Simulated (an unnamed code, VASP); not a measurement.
**Si2Ni: VASP beside the unnamed code**

```
Si Ni
1.0
     5.44683    0.00000    0.00000
     0.00000   -5.44683    0.00000
     0.00000    0.00000   -5.44683
Si Ni
8 4
Direct
  0.25000 0.25000 0.21328
  0.75000 0.75000 0.25000
  0.75000 0.25000 0.75000
  0.25000 0.75000 0.75000
  0.75000 0.75000 0.75000
  0.25000 0.25000 0.75000
  0.25000 0.75000 0.25000
  0.75000 0.25000 0.25000
  0.00000 0.50000 0.50000
  0.50000 0.00000 0.50000
  0.50000 0.50000 0.00000
  0.00000 0.00000 0.00000
```

Alike in both runs: task single point; functional PBE; k mesh 10 × 10 × 10; occupations gaussian, width 0.15 eV; no spin polarisation.

```csv
,VASP,unnamed code
version,VASP 6.6.1,unnamed code
potentials or method,"VASP PAW PBE potentials, release 64 (Si, Ni)","scalar-relativistic, plane waves, PAW"
plane-wave cutoff (eV),520,420
valence electrons in the cell,72,104
```

```tsv
	VASP	unnamed code	unnamed code less VASP
gap on the k mesh at the Fermi level (eV)	none	none	-
pressure (GPa)	0.3	0.4	+0.02
traceless stress, the component that is largest in VASP (GPa)	-1.37	-1.36	+0.012
rms of the force components (eV/Å)	0.363	0.364	+0.0017
```

Atom by atom the forces differ by 0.003 eV/Å (rms over components). A gap of «none» marks a metal or a gap that the smearing closes. VASP's potentials hold 72 valence electrons a cell and the unnamed code's 104, so a difference there can come from the potentials and not from the codes.

Time and hardware:

- unnamed code: 122 s of wall time on 1 thread of an Intel Xeon Platinum 8488C (Sapphire Rapids), started by `dft run input.yaml --threads 1 --pin off --max-ram 2560MiB --backend cpu --events-out ev --progress --plain --runs-dir out`.

Each run was timed once on a shared host, so it is rough. A run may also have computed things that aren't shown. The unnamed code was a development build. These times show the scale of the cost.
